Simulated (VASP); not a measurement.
# CoO (F-43m) in VASP: single point with PBE+U

Aim: the single point of CoO with PBE+U.

Everything below comes from runs of VASP 6.6.1. Logs are shortened: lines on timing, memory, paths and dates and some standing lists are left out, and cuts for length are marked.

### Step 1. The cell of the first run

The structure is cubic, space group F-43m (No. 216). The conventional cell has a = 4.550 Å, b = 4.550 Å, c = 4.550 Å, α = 90.00°, β = 90.00°, γ = 90.00°. Within 2.6 Å of Co (site symmetry -43m) lie 4 O at 1.97 Å. O (site symmetry -43m) has 4 Co at 1.97 Å within 2.6 Å.

### Step 2. Single point, PBE+U, collinear spin, antiferromagnetic start

Contents of INCAR:

```
SYSTEM = CoO
PREC = Accurate
ENCUT = 600
EDIFF = 1E-6
ISMEAR = -1
SIGMA = 0.1
LREAL = .FALSE.
LASPH = .TRUE.
NELM = 200
ALGO = Normal
ISIF = 2
LWAVE = .FALSE.
LCHARG = .FALSE.
ISPIN = 2
MAGMOM = 2.62 -2.62 0 0
LORBIT = 11
LMAXMIX = 4
LDAU = .TRUE.
LDAUTYPE = 2
LDAUL = 2 -1
LDAUU = 3.3 0
LDAUJ = 0 0
LDAUPRINT = 1
GGA = PE
NBANDS = 27
GGA_COMPAT = .FALSE.
```

Contents of KPOINTS:

```
regular mesh
0
G
  6 6 5
  0 0 0
```

Contents of POSCAR:

```
CoO
1.0
    3.2173360000      0.0000000000      0.0000000000
    0.0000000000      3.2173360000      0.0000000000
    0.0000000000      0.0000000000      4.5500000000
Co O
2 2
Direct
    0.0000000000      0.0000000000      0.0000000000
    0.5000000000      0.5000000000      0.5000000000
    0.0000000000      0.5000000000      0.2500000000
    0.5000000000      0.0000000000      0.7500000000
```

Potentials or basis: VASP PAW PBE potentials, release 64 (Co, O).

Launch:

```sh
$ cat potpaw_PBE.64/Co/POTCAR potpaw_PBE.64/O/POTCAR > POTCAR
$ mpirun -np 1 vasp_std > vasp.out
```

OUTCAR:

```text
SYSTEM = CoO
   PREC = Accurate
   ENCUT = 600
   EDIFF = 1E-6
   ISMEAR = -1
   LREAL = .FALSE.
   LASPH = .TRUE.
   NELM = 200
   ISIF = 2
   ISPIN = 2
   LORBIT = 11
   GGA = PE

 ion  position               nearest neighbor table
   1  0.000  0.000  0.000-   3 1.97   4 1.97   3 1.97   4 1.97
   2  0.500  0.500  0.500-   3 1.97   4 1.97   4 1.97   3 1.97
   3  0.000  0.500  0.250-   1 1.97   2 1.97   1 1.97   2 1.97
   4  0.500  0.000  0.750-   1 1.97   2 1.97   2 1.97   1 1.97

  LATTYP: Found a simple tetragonal cell.
 ALAT       =     3.2173360000
 C/A-ratio  =     1.4142134984

  Lattice vectors:

 A1 = (   3.2173360000,   0.0000000000,   0.0000000000)
 A2 = (   0.0000000000,   3.2173360000,   0.0000000000)
 A3 = (   0.0000000000,   0.0000000000,   4.5500000000)

Analysis of symmetry for initial positions (statically):
=====================================================================
 Subroutine PRICEL returns following result:

  LATTYP: Found a face centered cubic cell.
 ALAT       =     4.5500001030
[... 12 lines left out ...]
 Subroutine GETGRP returns: Found  8 space group operations
 (whereof  8 operations were pure point group operations)
 out of a pool of 16 trial point group operations.

The static configuration has the point symmetry D_2d.

Analysis of symmetry for dynamics (positions and initial velocities):
=====================================================================
 Subroutine PRICEL returns following result:

  LATTYP: Found a face centered cubic cell.
 ALAT       =     4.5500001030
[... 12 lines left out ...]
 Subroutine GETGRP returns: Found  8 space group operations
 (whereof  8 operations were pure point group operations)
 out of a pool of 16 trial point group operations.

The dynamic configuration has the point symmetry D_2d.

Analysis of structural, dynamic, and magnetic symmetry:
=====================================================================
 Subroutine PRICEL returns following result:

  LATTYP: Found a face centered cubic cell.
 ALAT       =     4.5500001030
[... 12 lines left out ...]
 Subroutine GETGRP returns: Found  8 space group operations
 (whereof  8 operations were pure point group operations)
 out of a pool of 16 trial point group operations.

The overall configuration has the point symmetry D_2d.

 Subroutine INISYM returns: Found  8 space group operations
 (whereof  8 operations are pure point group operations),
 and found     2 'primitive' translations

----------------------------------------------------------------------------------------

                                     Primitive cell

  volume of cell :      23.5491

  direct lattice vectors                    reciprocal lattice vectors
    -1.608668000 -1.608668000 -2.275000000    -0.310816153  0.000000000 -0.219780220
     1.608668000 -1.608668000 -2.275000000     0.310816153  0.000000000 -0.219780220
     0.000000000 -3.217336000  0.000000000     0.000000000 -0.310816153  0.219780220

  length of vectors
     3.217335927  3.217335927  3.217336000     0.380670496  0.380670496  0.380670496

  position of ions in fractional coordinates (direct lattice)
     0.000000000  0.000000000  0.000000000
     0.750000000  0.750000000  0.750000000

  ion indices of the primitive-cell ions
   primitive index   ion index
                 1           1
                 2           3

----------------------------------------------------------------------------------------

 KPOINTS: regular mesh

Automatic generation of k-mesh.
 Grid dimensions read from file:
 generate k-points for:    6    6    5

 Generating k-lattice:

  Cartesian coordinates                     Fractional coordinates (reciprocal lattice)
     0.051802692  0.000000000  0.000000000     0.166666667  0.000000000  0.000000000
     0.000000000  0.051802692  0.000000000     0.000000000  0.166666667  0.000000000
     0.000000000  0.000000000  0.043956044     0.000000000  0.000000000  0.200000000

  Length of vectors
[... 75 lines left out ...]
     AMIX_MAG =   1.60;   BMIX_MAG =  1.00
  volume/ion in A,a.u.               =      11.77        79.46
  Fermi-wavevector in a.u.,A,eV,Ry     =   1.408577  2.661824 26.995161  1.984088
  Thomas-Fermi vector in A             =   2.530720
   LORBIT       =     11    0 simple, 1 ext, 2 COOP (PROOUT), +10 PAW based schemes
 LDA+U is selected, type is set to LDAUTYPE =  2
   angular momentum for each species LDAUL =     2   -1
   U (eV)           for each species LDAUU =   3.3  0.0
   J (eV)           for each species LDAUJ =   0.0  0.0
   GGA     = PE    functional components
   LHFCALC =     F    Hartree Fock is set to
   AEXX    =    0.0000 exact exchange contribution
   IVDW    =     0    specifies the selected vdW correction
   LEPSILON=     F    determine dielectric tensor
   LRPA    =     F    only Hartree local field effects (RPA)
 spin polarized calculation
  energy-cutoff  :      600.00
  volume of cell :       47.10
 maximum number of plane-waves:      1602
 NGX is ok and might be reduce to    28

 number of electron      29.9999999 magnetization       0.0000000

atom =   1  type =  1  l = 2

 onsite density matrix

spin component  1

  0.9634 -0.0000  0.0000  0.0000 -0.0000
 -0.0000  0.9821 -0.0000  0.0000  0.0000
  0.0000 -0.0000  0.9674  0.0000 -0.0000
  0.0000  0.0000  0.0000  0.9821  0.0000
 -0.0000  0.0000 -0.0000  0.0000  0.9775

spin component  2

  0.9630  0.0000 -0.0000 -0.0000  0.0000
  0.0000  0.1333  0.0000 -0.0000 -0.0000
 -0.0000  0.0000  0.9570 -0.0000 -0.0000
 -0.0000 -0.0000 -0.0000  0.1333 -0.0000
  0.0000 -0.0000 -0.0000 -0.0000  0.1416

 occupancies and eigenvectors

  o =  0.1333  v =  0.0000  0.0000  0.0000  0.0000  0.0000  0.0000 -0.9992 -0.0000  0.0396 -0.0000      0.0000  0.0000  0.0000  0.0000  0.0000  0.0000  0.0000  0.0000  0.0000  0.0000
  o =  0.1333  v =  0.0000  0.0000  0.0000  0.0000  0.0000  0.0000  0.0396  0.0000  0.9992  0.0000      0.0000  0.0000  0.0000  0.0000  0.0000  0.0000  0.0000  0.0000  0.0000  0.0000
  o =  0.1416  v =  0.0000  0.0000  0.0000  0.0000  0.0000  0.0000  0.0000 -0.0000  0.0000 -1.0000      0.0000  0.0000  0.0000  0.0000  0.0000  0.0000  0.0000  0.0000  0.0000  0.0000
  o =  0.9570  v =  0.0000  0.0000  0.0000  0.0000  0.0000  0.0000 -0.0000 -1.0000  0.0000  0.0000      0.0000  0.0000  0.0000  0.0000  0.0000  0.0000  0.0000  0.0000  0.0000  0.0000
  o =  0.9630  v =  0.0000  0.0000  0.0000  0.0000  0.0000  1.0000  0.0000  0.0000  0.0000  0.0000      0.0000  0.0000  0.0000  0.0000  0.0000  0.0000  0.0000  0.0000  0.0000  0.0000
  o =  0.9634  v =  1.0000  0.0000  0.0000  0.0000  0.0000  0.0000  0.0000  0.0000  0.0000  0.0000      0.0000  0.0000  0.0000  0.0000  0.0000  0.0000  0.0000  0.0000  0.0000  0.0000
  o =  0.9674  v =  0.0000  0.0000 -1.0000  0.0000  0.0000  0.0000  0.0000  0.0000  0.0000  0.0000      0.0000  0.0000  0.0000  0.0000  0.0000  0.0000  0.0000  0.0000  0.0000  0.0000
  o =  0.9775  v =  0.0000  0.0000 -0.0000  0.0000 -1.0000  0.0000  0.0000  0.0000  0.0000  0.0000      0.0000  0.0000  0.0000  0.0000  0.0000  0.0000  0.0000  0.0000  0.0000  0.0000
  o =  0.9821  v =  0.0000 -0.3032  0.0000  0.9529 -0.0000  0.0000  0.0000  0.0000  0.0000  0.0000      0.0000  0.0000  0.0000  0.0000  0.0000  0.0000  0.0000  0.0000  0.0000  0.0000
  o =  0.9821  v =  0.0000  0.9529  0.0000  0.3032  0.0000  0.0000  0.0000  0.0000  0.0000  0.0000      0.0000  0.0000  0.0000  0.0000  0.0000  0.0000  0.0000  0.0000  0.0000  0.0000

atom =   2  type =  1  l = 2

 onsite density matrix

spin component  1

  0.9630  0.0000 -0.0000  0.0000 -0.0000
  0.0000  0.1333 -0.0000 -0.0000 -0.0000
 -0.0000 -0.0000  0.9570 -0.0000  0.0000
  0.0000 -0.0000 -0.0000  0.1333 -0.0000
 -0.0000 -0.0000  0.0000 -0.0000  0.1416

spin component  2

  0.9634 -0.0000  0.0000 -0.0000  0.0000
 -0.0000  0.9821  0.0000  0.0000  0.0000
  0.0000  0.0000  0.9674  0.0000 -0.0000
 -0.0000  0.0000  0.0000  0.9821  0.0000
  0.0000  0.0000 -0.0000  0.0000  0.9775

 occupancies and eigenvectors

  o =  0.1333  v =  0.0000  1.0000  0.0000  0.0051 -0.0000  0.0000  0.0000  0.0000  0.0000  0.0000      0.0000  0.0000  0.0000  0.0000  0.0000  0.0000  0.0000  0.0000  0.0000  0.0000
  o =  0.1333  v =  0.0000 -0.0051  0.0000  1.0000  0.0000  0.0000  0.0000  0.0000  0.0000  0.0000      0.0000  0.0000  0.0000  0.0000  0.0000  0.0000  0.0000  0.0000  0.0000  0.0000
  o =  0.1416  v =  0.0000  0.0000 -0.0000 -0.0000  1.0000  0.0000  0.0000  0.0000  0.0000  0.0000      0.0000  0.0000  0.0000  0.0000  0.0000  0.0000  0.0000  0.0000  0.0000  0.0000
  o =  0.9570  v =  0.0000  0.0000 -1.0000  0.0000 -0.0000  0.0000  0.0000  0.0000  0.0000  0.0000      0.0000  0.0000  0.0000  0.0000  0.0000  0.0000  0.0000  0.0000  0.0000  0.0000
  o =  0.9630  v =  1.0000  0.0000  0.0000  0.0000  0.0000  0.0000  0.0000  0.0000  0.0000  0.0000      0.0000  0.0000  0.0000  0.0000  0.0000  0.0000  0.0000  0.0000  0.0000  0.0000
  o =  0.9634  v =  0.0000  0.0000  0.0000  0.0000  0.0000  1.0000  0.0000  0.0000  0.0000  0.0000      0.0000  0.0000  0.0000  0.0000  0.0000  0.0000  0.0000  0.0000  0.0000  0.0000
  o =  0.9674  v =  0.0000  0.0000  0.0000  0.0000  0.0000  0.0000  0.0000  1.0000  0.0000  0.0000      0.0000  0.0000  0.0000  0.0000  0.0000  0.0000  0.0000  0.0000  0.0000  0.0000
  o =  0.9775  v =  0.0000  0.0000  0.0000  0.0000  0.0000  0.0000 -0.0000  0.0000  0.0000 -1.0000      0.0000  0.0000  0.0000  0.0000  0.0000  0.0000  0.0000  0.0000  0.0000  0.0000
  o =  0.9821  v =  0.0000  0.0000  0.0000  0.0000  0.0000  0.0000 -0.0324  0.0000 -0.9995 -0.0000      0.0000  0.0000  0.0000  0.0000  0.0000  0.0000  0.0000  0.0000  0.0000  0.0000
  o =  0.9821  v =  0.0000  0.0000  0.0000  0.0000  0.0000  0.0000  0.9995 -0.0000 -0.0324 -0.0000      0.0000  0.0000  0.0000  0.0000  0.0000  0.0000  0.0000  0.0000  0.0000  0.0000

 number of electron      29.9999999 magnetization      -0.0000000

 Free energy of the ion-electron system (eV)
  ---------------------------------------------------
  ext. energy  EPLUGINS =         0.00000000
  ---------------------------------------------------
  free energy    TOTEN  =       -24.48712907 eV

  energy without entropy =      -24.48692257  energy(sigma->0) =      -24.48702582

 E-fermi :   5.7438     XC(G=0): -10.9566

 val. band max:        5.0990331460   @ k =   0.5000   0.0000   0.0000
 cond. band min:       6.1797028094   @ k =   0.0000   0.0000   0.0000
 fundamental gap:      1.0806696634
 Fermi energy:         5.7437634719

 spin component 1

 k-point     1 :       0.0000    0.0000    0.0000
  band No.  band energies     occupation
      1     -13.5064      1.00000
      2     -12.7103      1.00000
      3      -1.0239      1.00000
      4      -0.5467      1.00000
      5      -0.5467      1.00000
      6      -0.4004      1.00000
[... 1433 lines left out ...]
     26      19.7336      0.00000
     27      23.4530      0.00000

 [... further k-points ...]

------------------------ aborting loop because EDIFF is reached ----------------------------------------

  FORCE on cell =-STRESS in cart. coord.  units (eV):
  Direction    XX          YY          ZZ          XY          YZ          ZX
  --------------------------------------------------------------------------------------
  -------------------------------------------------------------------------------------
  Total        0.9625801      0.9625801      0.8216930      0.0000000      0.0000000      0.0000000
  in kB       32.7448681     32.7448681     27.9521949      0.0000000      0.0000000      0.0000000
  external PRESSURE =      31.1473103 kB  Pullay stress =       0.0000000 kB

 VOLUME and BASIS-vectors are now :
 -----------------------------------------------------------------------------
  energy-cutoff  :      600.00
  volume of cell :       47.10
      direct lattice vectors                 reciprocal lattice vectors
     3.217336000  0.000000000  0.000000000     0.310816153  0.000000000  0.000000000
     0.000000000  3.217336000  0.000000000     0.000000000  0.310816153  0.000000000
     0.000000000  0.000000000  4.550000000     0.000000000  0.000000000  0.219780220

 POSITION                                       TOTAL-FORCE (eV/Angst)
 -----------------------------------------------------------------------------------
      0.00000      0.00000      0.00000         0.000000     -0.000000     -0.000000
      1.60867      1.60867      2.27500         0.000000     -0.000000      0.000000
      0.00000      1.60867      1.13750        -0.000000      0.000000     -0.000000
      1.60867      0.00000      3.41250         0.000000      0.000000     -0.000000
 -----------------------------------------------------------------------------------
    total drift:                                0.000000      0.000000      0.000000

  FREE ENERGIE OF THE ION-ELECTRON SYSTEM (eV)
  ---------------------------------------------------
  free  energy   TOTEN  =       -24.4871290736 eV

  energy  without entropy=      -24.4869225669  energy(sigma->0) =      -24.48702582

 total charge

# of ion       s       p       d       tot
------------------------------------------
    1        0.353   0.437   7.174   7.964
    2        0.353   0.437   7.174   7.964
    3        1.544   3.474   0.000   5.018
    4        1.544   3.474   0.000   5.018
--------------------------------------------------
tot          3.793   7.822  14.349  25.964

 magnetization (x)

# of ion       s       p       d       tot
------------------------------------------
    1        0.014   0.045   2.543   2.601
    2       -0.014  -0.045  -2.543  -2.601
    3        0.000   0.000   0.000   0.000
    4        0.000   0.000   0.000   0.000
--------------------------------------------------
tot          0.000   0.000  -0.000  -0.000
```

Run time: 85 s. Hardware: 1 thread of AMD EPYC 7R13 (Zen 3), shared host; peak memory 0.2 GiB.

Results:

```
Free energy                                           : -24.4871 eV
Pressure                                              : 3.1 GPa
Band gap on the k mesh                                : 1.08 eV
Net moment                                            : 0.00 μB per cell
Site moments                                          : Co +2.60, -2.60; O +0.00 μB
Valence electrons inside the program's atomic spheres : Co 7.96; O 5.02
```

Eigenvalues of the final occupation matrices:
```csv
site,spin,trace,eigenvalues
site 1 d,1,4.87,0.96 0.97 0.98 0.98 0.98
site 1 d,2,2.33,0.13 0.13 0.14 0.96 0.96
site 2 d,1,2.33,0.13 0.13 0.14 0.96 0.96
site 2 d,2,4.87,0.96 0.97 0.98 0.98 0.98
```

Caveat: the cell stands under pressure. The state reached can hang on the start; a lower one may exist.
